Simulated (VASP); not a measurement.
# CaSe (P1) in VASP: single point with r2SCAN

Aim: the single point of CaSe with r2SCAN.

Everything below comes from runs of VASP 6.6.1. Logs are shortened: lines on timing, memory, paths and dates and some standing lists are left out, and cuts for length are marked.

## (1) The cell of the first run

The typed cell holds 4 atoms: a = 5.006 Å, b = 5.006 Å, c = 5.876 Å, α = 90.00°, β = 90.00°, γ = 120.00°.

## (2) Single point, r2SCAN

The input, POSCAR:

```
CaSe
1.0
    5.0055965840      0.0000000000      0.0000000000
   -2.5027982920      4.3349738028      0.0000000000
    0.0000000000      0.0000000000      5.8757325198
Ca Se
2 2
Direct
    0.3172871991      0.6634824409     -0.0659822411
    0.6741560945      0.3253168448      0.4291093904
    0.3295355503      0.6581017856      0.4432031225
    0.6748070509      0.3475824927      0.9378217918
```

The input, INCAR.step1:

```
PREC     = Accurate       # precision mode
ENCUT    = 520            # plane-wave cutoff, eV
ISMEAR   = -1             # smearing method
SIGMA    = 0.02           # smearing width, eV
LREAL    = False          # projectors in reciprocal space
LASPH    = True           # aspherical terms in the spheres
NELM     = 80             # most SCF steps
NBANDS   = 24             # bands
GGA      = PE             # functional
ALGO     = Normal         # electronic algorithm
EDIFF    = 1E-4           # SCF threshold, eV
LWAVE    = True           # write WAVECAR
LCHARG   = False          # write CHGCAR
```

The input, INCAR.step2:

```
PREC     = Accurate       # precision mode
ENCUT    = 520            # plane-wave cutoff, eV
EDIFF    = 1E-6           # SCF threshold, eV
ISMEAR   = -1             # smearing method
SIGMA    = 0.02           # smearing width, eV
LREAL    = False          # projectors in reciprocal space
LASPH    = True           # aspherical terms in the spheres
NELM     = 80             # most SCF steps
ALGO     = Normal         # electronic algorithm
ISIF     = 2              # what is computed and relaxed
LWAVE    = False          # write WAVECAR
LCHARG   = False          # write CHGCAR
METAGGA  = R2SCAN         # meta-GGA
LMIXTAU  = True         
NBANDS   = 24             # bands
ISTART   = 1
```

The input, KPOINTS:

```
Automatic mesh
0
Gamma
  6 6 2
```

Potentials or basis: VASP PAW PBE potentials, release 64 (Ca_sv, Se).

The run is started by

```bash
> cat potpaw_PBE.64/Ca_sv/POTCAR potpaw_PBE.64/Se/POTCAR > POTCAR
> cp INCAR.step1 INCAR
> mpirun -np 1 vasp_std > vasp.out
> cp INCAR.step2 INCAR
> mpirun -np 1 vasp_std > vasp.out
```

OUTCAR:

```text
PREC = Accurate
   ENCUT = 520
   EDIFF = 1E-6
   ISMEAR = -1
   LREAL = False
   LASPH = True
   NELM = 80
   ISIF = 2
   METAGGA = R2SCAN
   ISTART = 1

 ion  position               nearest neighbor table
   1  0.317  0.663  0.934-   4 2.79   3 2.88   4 2.92   4 2.97
   2  0.674  0.325  0.429-   3 2.84   4 2.89   3 2.89   3 2.94
   3  0.330  0.658  0.443-   2 2.84   1 2.88   2 2.89   2 2.94
   4  0.675  0.348  0.938-   1 2.79   2 2.89   1 2.92   1 2.97

  LATTYP: Found a hexagonal cell.
 ALAT       =     5.0055965840
 C/A-ratio  =     1.1738326134

  Lattice vectors:

 A1 = (   5.0055965840,   0.0000000000,   0.0000000000)
 A2 = (  -2.5027982920,   4.3349738028,   0.0000000000)
 A3 = (   0.0000000000,   0.0000000000,   5.8757325198)

Analysis of symmetry for initial positions (statically):
=====================================================================
 Subroutine PRICEL returns:
 Original cell was already a primitive cell.

 Routine SETGRP: Setting up the symmetry group for a
 hexagonal supercell.

 Subroutine GETGRP returns: Found  1 space group operations
 (whereof  1 operations were pure point group operations)
 out of a pool of 24 trial point group operations.

The static configuration has the point symmetry C_1 .

Analysis of symmetry for dynamics (positions and initial velocities):
=====================================================================
 Subroutine PRICEL returns:
 Original cell was already a primitive cell.

 Routine SETGRP: Setting up the symmetry group for a
 hexagonal supercell.

 Subroutine GETGRP returns: Found  1 space group operations
 (whereof  1 operations were pure point group operations)
 out of a pool of 24 trial point group operations.

The dynamic configuration has the point symmetry C_1 .

 Subroutine INISYM returns: Found  1 space group operations
 (whereof  1 operations are pure point group operations),
 and found     1 'primitive' translations

----------------------------------------------------------------------------------------

                                     Primitive cell

  volume of cell :     127.4983

  direct lattice vectors                    reciprocal lattice vectors
     5.005596584  0.000000000  0.000000000     0.199776387  0.115340951  0.000000000
    -2.502798292  4.334973803  0.000000000     0.000000000  0.230681902  0.000000000
     0.000000000  0.000000000  5.875732520     0.000000000  0.000000000  0.170191546

  length of vectors
     5.005596584  5.005596584  5.875732520     0.230681902  0.230681902  0.170191546

  position of ions in fractional coordinates (direct lattice)
     0.317287199  0.663482441  0.934017759
     0.674156094  0.325316845  0.429109390
     0.329535550  0.658101786  0.443203123
     0.674807051  0.347582493  0.937821792

  ion indices of the primitive-cell ions
   primitive index   ion index
                 1           1
                 2           2
                 3           3
                 4           4

----------------------------------------------------------------------------------------

 KPOINTS: Automatic mesh

Automatic generation of k-mesh.
 Grid dimensions read from file:
 generate k-points for:    6    6    2

 Generating k-lattice:

  Cartesian coordinates                     Fractional coordinates (reciprocal lattice)
     0.033296064  0.019223492  0.000000000     0.166666667 -0.000000000  0.000000000
     0.000000000  0.038446984  0.000000000     0.000000000  0.166666667  0.000000000
     0.000000000  0.000000000  0.085095773     0.000000000  0.000000000  0.500000000

  Length of vectors
     0.038446984  0.038446984  0.085095773

  Shift w.r.t. Gamma in fractional coordinates (k-lattice)
     0.000000000  0.000000000  0.000000000

 Subroutine IBZKPT returns following result:
 ===========================================

 Found     40 irreducible k-points:

 Following reciprocal coordinates:
            Coordinates               Weight
  0.000000  0.000000  0.000000      1.000000
  0.166667  0.000000  0.000000      2.000000
  0.000000  0.166667  0.000000      2.000000
 -0.166667  0.166667  0.000000      2.000000
  0.333333  0.000000  0.000000      2.000000
  0.000000  0.333333  0.000000      2.000000
[... 16 lines left out ...]
  0.000000  0.166667  0.500000      2.000000
 -0.166667  0.166667  0.500000      2.000000
 [... further k-points ...]
   k-points           NKPTS =     40   k-points in BZ     NKDIM =     40   number of bands    NBANDS=     24
   number of dos      NEDOS =    301   number of ions     NIONS =      4
   total plane-waves  NPLWV =  76800
   dimension x,y,z NGX =    40 NGY =   40 NGZ =   48
   dimension x,y,z NGXF=    80 NGYF=   80 NGZF=   96
   ions per type =               2   2
   NGX,Y,Z   is equivalent  to a cutoff of  13.28, 13.28, 13.58 a.u.
   NGXF,Y,Z  is equivalent  to a cutoff of  26.57, 26.57, 27.16 a.u.
 SYSTEM =  unknown system
   PREC   = accura    normal or accurate (medium, high low for compatibility)
   ISTART =      1    job   : 0-new  1-cont  2-samecut
   ICHARG =      0    charge: 1-file 2-atom 10-const
   ISPIN  =      1    spin polarized calculation?
   LNONCOLLINEAR =      F non collinear calculations
   LSORBIT =      F    spin-orbit coupling
   LASPH  =      T    aspherical Exc in radial PAW
   ENCUT  =  520.0 eV  38.22 Ry    6.18 a.u.   9.31  9.31 10.92*2*pi/ulx,y,z
   NELM   =     80;   NELMIN=  2; NELMDL=  0     # of ELM steps
   EDIFF  = 0.1E-05   stopping-criterion for ELM
   LREAL  =      F    real-space projection
   EDIFFG = 0.1E-04   stopping-criterion for IOM
   NSW    =      0    number of steps for IOM
   IBRION =     -1    ionic relax: 0-MD 1-quasi-New 2-CG
   NFREE  =      0    steps in history (QN), initial steepest desc. (CG)
   ISIF   =      2    stress and relaxation
   ISYM   =      2    0-nonsym 1-usesym 2-fastsym
   POTIM  = 0.5000    time-step for ionic-motion
   TEBEG  =    0.0;   TEEND  =   0.0 temperature during run
   PSTRESS=    0.0 pullay stress
   NELECT =      32.0000    total number of electrons
   NUPDOWN=      -1.0000    fix difference up-down
   EMIN   =  10.00;   EMAX   =-10.00  energy-range for DOS
   EFERMI =   0.00;   METHOD = LEGACY
   ISMEAR =    -1;   SIGMA  =   0.02  broadening in eV -4-tet -1-fermi 0-gaus
   EFERMI_NEDOS =   21; number of points for ismear=-14 and -15
   IALGO  =     38    algorithm
   IMIX   =      4    mixing-type and parameters
     AMIX     =   0.40;   BMIX     =  1.00
     AMIX_MAG =   1.60;   BMIX_MAG =  1.00
  volume/ion in A,a.u.               =      31.87       215.10
  Fermi-wavevector in a.u.,A,eV,Ry     =   1.032658  1.951442 14.509028  1.066384
  Thomas-Fermi vector in A             =   2.166867
   LORBIT       =      0    0 simple, 1 ext, 2 COOP (PROOUT), +10 PAW based schemes
   METAGGA = R2SCAN    functional components
   LHFCALC =     F    Hartree Fock is set to
   AEXX    =    0.0000 exact exchange contribution
   IVDW    =     0    specifies the selected vdW correction
   LEPSILON=     F    determine dielectric tensor
   LRPA    =     F    only Hartree local field effects (RPA)
 non-spin polarized calculation
  energy-cutoff  :      520.00
  volume of cell :      127.50
 maximum number of plane-waves:      3450
 NGX is ok and might be reduce to    40
   NGX = 19   NGY = 19   NGZ = 21

 number of electron      32.0000000 magnetization

 Free energy of the ion-electron system (eV)
  ---------------------------------------------------
  ext. energy  EPLUGINS =         0.00000000
  ---------------------------------------------------
  free energy    TOTEN  =       -51.27962619 eV

  energy without entropy =      -51.27962619  energy(sigma->0) =      -51.27962619

 E-fermi :   1.3576     XC(G=0):  -8.4476

 val. band max:        0.9022977046   @ k =   0.0000   0.0000   0.0000
 cond. band min:       3.8090389300   @ k =   0.3333   0.3333   0.0000
 fundamental gap:      2.9067412254
 Fermi energy:         1.3575884643

 k-point     1 :       0.0000    0.0000    0.0000
  band No.  band energies     occupation
      1     -40.5467      2.00000
      2     -40.5342      2.00000
      3     -20.7118      2.00000
      4     -20.7092      2.00000
      5     -20.7085      2.00000
      6     -20.6858      2.00000
[... 16 lines left out ...]
     23       6.9184      0.00000
     24       7.2700      0.00000

 k-point     2 :       0.1667    0.0000    0.0000
  band No.  band energies     occupation
      1     -40.5462      2.00000
      2     -40.5345      2.00000
      3     -20.7158      2.00000
      4     -20.7122      2.00000
      5     -20.7036      2.00000
      6     -20.6858      2.00000
[... 16 lines left out ...]
     23       6.8647      0.00000
     24       6.9502      0.00000

 k-point     3 :       0.0000    0.1667    0.0000
  band No.  band energies     occupation
      1     -40.5462      2.00000
      2     -40.5344      2.00000
      3     -20.7161      2.00000
      4     -20.7110      2.00000
      5     -20.7040      2.00000
      6     -20.6907      2.00000
[... 16 lines left out ...]
     23       6.8692      0.00000
     24       6.9134      0.00000

 k-point     4 :      -0.1667    0.1667    0.0000
  band No.  band energies     occupation
      1     -40.5463      2.00000
      2     -40.5344      2.00000
      3     -20.7146      2.00000
      4     -20.7130      2.00000
      5     -20.7047      2.00000
      6     -20.6910      2.00000
[... 16 lines left out ...]
     23       6.8596      0.00000
     24       7.0350      0.00000

 k-point     5 :       0.3333    0.0000    0.0000
  band No.  band energies     occupation
      1     -40.5452      2.00000
      2     -40.5350      2.00000
      3     -20.7245      2.00000
      4     -20.7172      2.00000
      5     -20.6990      2.00000
      6     -20.6898      2.00000
[... 451 lines left out ...]
 k-point    22 :       0.1667    0.0000    0.5000
  band No.  band energies     occupation
      1     -40.5449      2.00000
      2     -40.5358      2.00000
      3     -20.7165      2.00000
      4     -20.7138      2.00000
      5     -20.7011      2.00000
      6     -20.6966      2.00000
[... 16 lines left out ...]
     23       6.8707      0.00000
     24       6.9395      0.00000

 k-point    23 :       0.0000    0.1667    0.5000
  band No.  band energies     occupation
      1     -40.5449      2.00000
      2     -40.5358      2.00000
      3     -20.7163      2.00000
      4     -20.7153      2.00000
      5     -20.7008      2.00000
      6     -20.6900      2.00000
[... 16 lines left out ...]
     23       6.9326      0.00000
     24       6.9890      0.00000

 k-point    24 :      -0.1667    0.1667    0.5000
  band No.  band energies     occupation
      1     -40.5449      2.00000
      2     -40.5358      2.00000
      3     -20.7165      2.00000
      4     -20.7126      2.00000
      5     -20.6975      2.00000
      6     -20.6936      2.00000
[... 16 lines left out ...]
     23       6.8749      0.00000
     24       6.9341      0.00000

 [... further k-points ...]
[... 5 lines left out ...]
  --------------------------------------------------------------------------------------
  -------------------------------------------------------------------------------------
  Total        0.7201699     -0.2543790      0.6499298      0.7228569     -0.0120948     -0.0088530
  in kB        9.0498460     -3.1965945      8.1671909      9.0836118     -0.1519864     -0.1112489
  external PRESSURE =       4.6734808 kB  Pullay stress =       0.0000000 kB

 VOLUME and BASIS-vectors are now :
 -----------------------------------------------------------------------------
  energy-cutoff  :      520.00
  volume of cell :      127.50
      direct lattice vectors                 reciprocal lattice vectors
     5.005596584  0.000000000  0.000000000     0.199776387  0.115340951  0.000000000
    -2.502798292  4.334973803  0.000000000     0.000000000  0.230681902  0.000000000
     0.000000000  0.000000000  5.875732520     0.000000000  0.000000000  0.170191546

 POSITION                                       TOTAL-FORCE (eV/Angst)
 -----------------------------------------------------------------------------------
     -0.07235      2.87618      5.48804         0.390925      0.261065      0.146829
      2.56035      1.41024      2.52133        -0.250101      0.007114      0.213596
      0.00243      2.85285      2.60414         0.176924      0.076409     -0.249214
      2.50788      1.50676      5.51039        -0.317748     -0.344589     -0.111211
 -----------------------------------------------------------------------------------
    total drift:                                0.002923      0.003338      0.000764

  FREE ENERGIE OF THE ION-ELECTRON SYSTEM (eV)
  ---------------------------------------------------
  free  energy   TOTEN  =       -51.2796261938 eV

  energy  without entropy=      -51.2796261938  energy(sigma->0) =      -51.27962619
```

Wall time 8.2 min (1 thread of Intel Xeon Platinum 8259CL at 2.50GHz (Skylake/Cascade Lake), shared host); peak memory 0.34 GiB.

What came out:

| Property | Result |
| --- | --- |
| Free energy | -51.2796 eV |
| Pressure | 0.5 GPa |
| Largest force | 0.492 eV/Å |
| Band gap on the k mesh | 2.91 eV, indirect (least direct gap 3.04 eV) |

Forces in eV/Å, atoms in the order of the input:
```
Ca   0.391  0.261  0.147
Ca  -0.250  0.007  0.214
Se   0.177  0.076 -0.249
Se  -0.318 -0.345 -0.111
```

Levels at points of the mesh, in eV from the valence-band top:
```tsv
k point	band 13	band 14	band 15	band 16	band 17	band 18	band 19	band 20
(0.00, 0.00, 0.00)	-1.52	-1.11	-1.01	0.00	3.04	3.98	4.22	4.96
(0.50, 0.00, 0.00)	-1.56	-1.49	-1.04	-0.46	3.57	3.61	4.20	5.01
(0.00, 0.50, 0.00)	-1.65	-1.40	-0.87	-0.51	3.55	3.81	4.01	5.07
(0.50, 0.50, 0.00)	-1.52	-1.41	-1.04	-0.56	3.51	3.75	4.24	5.13
(0.00, 0.00, 0.50)	-1.41	-1.39	-1.38	-1.36	4.21	4.24	5.43	5.44
(0.50, 0.00, 0.50)	-1.23	-1.16	-1.03	-1.00	3.86	3.97	5.19	5.23
(0.00, 0.50, 0.50)	-1.27	-1.21	-1.09	-1.09	4.04	4.18	5.18	5.23
(0.50, 0.50, 0.50)	-1.27	-1.23	-1.03	-1.01	4.07	4.12	5.19	5.24
```

Caveat: the k points lie up to 0.53 Å⁻¹ apart; the PAW data sets were made with another functional, which shifts forces and pressure a little. A k mesh can miss the band edges.
